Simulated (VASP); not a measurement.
TiC2: single point with PBE

The system is TiC2.

```
CELL_PARAMETERS angstrom
0.00000 3.03942 4.25737
2.04590 0.00000 4.25737
2.04590 3.03942 0.00000
ATOMIC_POSITIONS crystal
Ti 0.00000 0.00000 0.00000
Ti 0.25000 0.25000 0.25000
C 0.58877 0.58877 0.41123
C 0.41123 0.41123 0.58877
C 0.66123 0.66123 0.83877
C 0.83877 0.83877 0.66123
```

```
Program                : VASP 6.6.1
Task                   : single point
Functional             : PBE
Potentials or basis    : VASP PAW PBE potentials, release 64 (Ti_sv, C)
Cutoff                 : 520 eV
k mesh                 : 12 × 12 × 12
Occupations            : gaussian, width 0.1 eV
Spin                   : no spin polarisation
Dipole correction      : no
Further INCAR settings : ALGO = Normal; EDIFF = 1e-06; NBANDS = 29
```

The pressure is 0.3 GPa. The largest force is 0.042 eV/Å and the band gap on the k mesh is zero (bands 20 and 21 overlap by 1.88 eV).

Forces in eV/Å, atoms in the order of the input:
```
Ti   0.000  0.000  0.000
Ti   0.000  0.000  0.000
C    0.000  0.000  0.042
C    0.000  0.000 -0.042
C    0.000  0.000 -0.042
C    0.000  0.000  0.042
```

Stress tensor (GPa, compression positive):
```
0.56 0.00 0.00
0.00 0.04 0.00
0.00 0.00 0.43
```

Levels at points of the mesh, in eV from the Fermi level:
| k point | band 18 | band 19 | band 20 | band 21 | band 22 | band 23 |
| --- | --- | --- | --- | --- | --- | --- |
| (0.00, 0.00, 0.00) | -4.09 | -2.26 | -0.44 | -0.43 | 1.58 | 1.67 |
| (0.50, 0.00, 0.00) | -2.39 | -1.59 | -0.33 | 0.63 | 0.66 | 1.77 |
| (0.50, 0.50, 0.00) | -3.77 | -1.69 | -1.69 | -0.44 | -0.44 | 2.77 |
| (0.50, 0.00, 0.50) | -3.32 | 0.24 | 0.24 | 1.68 | 1.68 | 3.21 |
| (0.00, 0.50, 0.50) | -3.34 | 0.68 | 0.68 | 1.41 | 1.41 | 2.68 |

Run time: 8.3 min on 1 thread of Intel(R) Xeon(R) Platinum 8259CL CPU @ 2.50GHz (Skylake/Cascade Lake), with other jobs on the host, peak memory 0.45 GiB.
